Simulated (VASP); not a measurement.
Runs of VASP 6.6.1 on SnSe. The structure is that of space group F-43m (No. 216), or close to it. The cells are those of the table. 

```csv
level,cell,gap on the mesh (eV),pressure (GPa)
r2SCAN,"a = 4.709 Å, angles 60.0°, 2 atoms",0.13,1.1
r2SCAN,"a = 4.660 Å, angles 60.0°, 2 atoms",0.03,2.2
r2SCAN,"a = 4.851 Å, angles 60.0°, 2 atoms",0.39,-1.8
PBE,"a = 4.695 Å, angles 60.0°, 2 atoms",0.03,(b)
PBE,"a = 4.793 Å, angles 60.0°, 2 atoms",0.21,0.0
PBE,"a = 4.840 Å, angles 60.0°, 2 atoms",0.29,-0.8
r2SCAN,"a = 4.757 Å, angles 60.0°, 2 atoms",0.22,0.0
PBE,"a = 4.745 Å, angles 60.0°, 2 atoms",0.12,1.0
PBE,"a = 4.887 Å, angles 60.0°, 2 atoms",0.37,-1.6
PBE,"a = 4.757 Å, angles 60.0°, 2 atoms",0.15,0.8
r2SCAN,"a = 4.804 Å, angles 60.0°, 2 atoms",(a),-1.0
```

Alike in all rows: task single point; potentials or basis VASP PAW PBE potentials, release 64 (Sn_d, Se); no spin polarisation; k mesh 6 × 6 × 6; cutoff (eV) 520; smearing fermi-dirac 0.02 eV.

Task: Estimate the missing entries.

Result: (a) 0.31; (b) 2.1.

Caveats: the structure was generated, so it needn't be the stable form of SnSe; semilocal functionals underestimate gaps, and a narrow one can read as zero; spin-orbit coupling is left out, which moves the levels of the heavy elements; the PAW data sets were made with another functional, which shifts forces and pressure a little (at least some runs).

A k mesh can miss the band edges, and the runs leave out spin-orbit coupling on Se, Sn.

Wall time of the runs with 2 atoms in the input: PBE single point (6 runs), 11 to 13 s each; r2SCAN single point (5 runs), 39 to 49 s each. They ran on one MPI rank of Intel Xeon 6975P-C (Granite Rapids). Launch command: `mpirun -np 1 vasp_std > vasp.out`. The times give a sense of scale, and aren't a controlled comparison. The hosts were shared with other jobs.
